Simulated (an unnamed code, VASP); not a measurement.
## One calculation of Cd3CuO, two programs

File INCAR:

```
SYSTEM = Cd3CuO
ALGO = Normal
EDIFF = 1E-7
EDIFFG = -0.025
ENCUT = 600
GGA = PE
GGA_COMPAT = .FALSE.
IBRION = 2
ISIF = 3
ISMEAR = 0
KPAR = 4
LASPH = .TRUE.
LCHARG = .FALSE.
LREAL = .FALSE.
LWAVE = .FALSE.
NELM = 120
NELMIN = 4
NSW = 80
PREC = Accurate
SIGMA = 0.2
```

KPOINTS

```
k-points
0
G
  8 4 4
  0 0 0
```

POSCAR

```
Cd3CuO
1.0
    3.1605316995      0.0002886132      0.0430792551
    0.0005772264      6.5017819223      0.0803352515
    0.1193374216      0.1112716752      8.8609532986
Cd Cu O
6 2 2
Direct
    0.4952756737      0.2562705474      0.4168721220
    0.5164708441      0.7514069067      0.4122946981
    0.0009443872      1.0046111567      0.0656065144
    0.0019532141      0.4852675126      0.0690069850
    0.9776534282      0.4956963946      0.6682219824
    0.9885432135      1.0052738355      0.6554991994
    0.5131808609      0.2543544901      0.8468578274
    0.5170883809      0.7596146398      0.8587011356
    0.4700831484      0.2449066380      0.1630177185
    0.5188068489      0.7425978786      0.1643246573
```

Input for the unnamed code:

```yaml
crystal:
  lattice:
    - [3.1605316995, 0.0002886132, 0.0430792551]
    - [0.0005772264, 6.5017819223, 0.0803352515]
    - [0.1193374216, 0.1112716752, 8.8609532986]
  atoms:
    - { symbol: Cd, position: [0.4952756737, 0.2562705474, 0.416872122] }
    - { symbol: Cd, position: [0.5164708441, 0.7514069067, 0.4122946981] }
    - { symbol: Cd, position: [0.0009443872, 1.0046111567, 0.0656065144] }
    - { symbol: Cd, position: [0.0019532141, 0.4852675126, 0.069006985] }
    - { symbol: Cd, position: [0.9776534282, 0.4956963946, 0.6682219824] }
    - { symbol: Cd, position: [0.9885432135, 1.0052738355, 0.6554991994] }
    - { symbol: Cu, position: [0.5131808609, 0.2543544901, 0.8468578274] }
    - { symbol: Cu, position: [0.5170883809, 0.7596146398, 0.8587011356] }
    - { symbol: O, position: [0.4700831484, 0.244906638, 0.1630177185] }
    - { symbol: O, position: [0.5188068489, 0.7425978786, 0.1643246573] }
basis:
  ecutwfc: 420
kpoints:
  mp_grid: { grid: [8, 4, 4] }
hamiltonian:
  xc: pbe
scf:
  occupations: { method: gaussian, width: 0.2 }
  lower_state_search: "off"
output:
  forces: true
  stress: true
  eigenvalues: true
relax:
  adjacent_minimum: "off"
  f_tol: 0.025
  max_steps: 60
  cell: { stress_tol: 0.25 }
```

Change from the starting cell: cell x2, atoms moved at random (sigma 0.05 Å) and cell strained at random (1.5 %), then relaxed without symmetry.

Alike in both runs: task relaxation of cell and atoms; functional PBE; k mesh 8 × 4 × 4; occupations gaussian, width 0.2 eV; no spin polarisation.

|  | VASP | unnamed code |
| --- | --- | --- |
| version | VASP 6.6.1 | unnamed code |
| potentials or method | VASP PAW PBE potentials, release 64 (Cd, Cu, O) | scalar-relativistic, plane waves, PAW |
| plane-wave cutoff (eV) | 600 | 420 |
| valence electrons in the cell | 106 | 170 |

|  | VASP | unnamed code | unnamed code less VASP |
| --- | --- | --- | --- |
| gap on the k mesh at the Fermi level, each at its own relaxed structure (eV) | none | none | - |
| relaxed volume (Å³/atom) | 17.27 | 17.20 | -0.067 |
| relaxed length of the cell vector where the two differ most in proportion (Å) | 8.305 | 8.470 | +0.1645 |

A gap of «none» marks a metal or a gap that the smearing closes. VASP's potentials hold 106 valence electrons a cell and the unnamed code's 170, so a difference there can come from the potentials and not from the codes.

Run times:

|  | unnamed code | VASP |
| --- | --- | --- |
| wall time | 295 s | not given |
| run on | 1 thread | 4 cores (one MPI rank each) |
| processor | AMD EPYC 9R45 (Zen 5) | Intel Xeon Platinum 8488C (Sapphire Rapids) |
| launch command | `dft run input.yaml --threads 1 --pin off --max-ram 2560MiB --backend cpu --events-out ev --progress --plain --runs-dir out` | `mpirun -np 4 vasp_std > vasp.out` |

Each time is that of a single run on a host shared with other jobs, which can slow it. The unnamed code's time covers its whole relaxation, of 7 steps. The unnamed code was a development build. These times show the scale of the cost.
